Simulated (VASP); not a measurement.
Write the native input for VASP 6.6.1 that does the following.

* Task: single point
* Functional: r2SCAN
* Potentials or basis: VASP PAW PBE potentials, release 64 (Sn_d, O)
* Cutoff: 520 eV
* k mesh: 6 × 6 × 4
* Occupations: gaussian, width 0.01 eV
* Spin: no spin polarisation
* Dipole correction: no
* Further INCAR settings: ALGO = Normal; EDIFF = 1e-07; NBANDS = 64

SnO2:

```
Sn O
1.0
     5.22063    0.00000    0.42370
     0.00000    4.73073    0.00000
    -0.46477    0.00000    5.72644
Sn O
4 8
Direct
  0.25000 0.50000 0.66512
  0.75000 0.00000 0.83488
  0.75000 0.50000 0.33488
  0.25000 0.00000 0.16512
  0.42108 0.77018 0.89235
  0.57892 0.27018 0.60765
  0.57892 0.22982 0.10765
  0.42108 0.72982 0.39235
  0.07892 0.27018 0.39235
  0.92108 0.77018 0.10765
  0.92108 0.72982 0.60765
  0.07892 0.22982 0.89235
```

One way to write it, as run:

POSCAR

```
SnO2
1.0
    5.2206348477      0.0000000000      0.4237042243
    0.0000000000      4.7307308807      0.0000000000
   -0.4647681276      0.0000000000      5.7264421020
Sn O
4 8
Direct
    0.2499998675      0.5000003546      0.6651216976
    0.7500001325      1.0000003546      0.8348783024
    0.7500001325      0.4999996454      0.3348783024
    0.2499998675     -0.0000003546      0.1651216976
    0.4210818203      0.7701766283      0.8923533852
    0.5789181797      0.2701766283      0.6076466148
    0.5789181797      0.2298233717      0.1076466148
    0.4210818203      0.7298233717      0.3923533852
    0.0789189660      0.2701765317      0.3923530600
    0.9210810340      0.7701765317      0.1076469400
    0.9210810340      0.7298234683      0.6076469400
    0.0789189660      0.2298234683      0.8923530600
```

INCAR.step1

```
  PREC = Accurate
  ENCUT = 520
  ISMEAR = 0
  SIGMA = 0.01
  LREAL = F
  LASPH = T
  NELM = 60
  NBANDS = 64
  GGA = PE
  ALGO = Normal
  EDIFF = 1E-4
  LWAVE = T
  LCHARG = F
```

INCAR.step2

```
  PREC = Accurate
  ENCUT = 520
  EDIFF = 1E-7
  ISMEAR = 0
  SIGMA = 0.01
  LREAL = F
  LASPH = T
  NELM = 60
  ALGO = Normal
  ISIF = 2
  LWAVE = F
  LCHARG = F
  METAGGA = R2SCAN
  LMIXTAU = T
  NBANDS = 64
  ISTART = 1
```

KPOINTS

```
Automatic mesh
0
Gamma
  6 6 4
```

Potentials or basis: VASP PAW PBE potentials, release 64 (Sn_d, O).

Command:

```console
$ cat potpaw_PBE.64/Sn_d/POTCAR potpaw_PBE.64/O/POTCAR > POTCAR
$ cp INCAR.step1 INCAR
$ mpirun -np 1 vasp_std > vasp.out
$ cp INCAR.step2 INCAR
$ mpirun -np 1 vasp_std > vasp.out
```

Results of the run:

The pressure is 1.1 GPa. The largest force is 0.021 eV/Å and the band gap on the k mesh is 2.10 eV (least direct gap 2.11 eV).

Caveat: the PAW data sets were made with another functional, which shifts forces and pressure a little; spin-orbit coupling is left out, which moves the levels of the heavy elements.

Run time: 38 min on 1 thread of Oxide Virtual Turin-like Processor, on a shared host, peak memory 0.44 GiB.
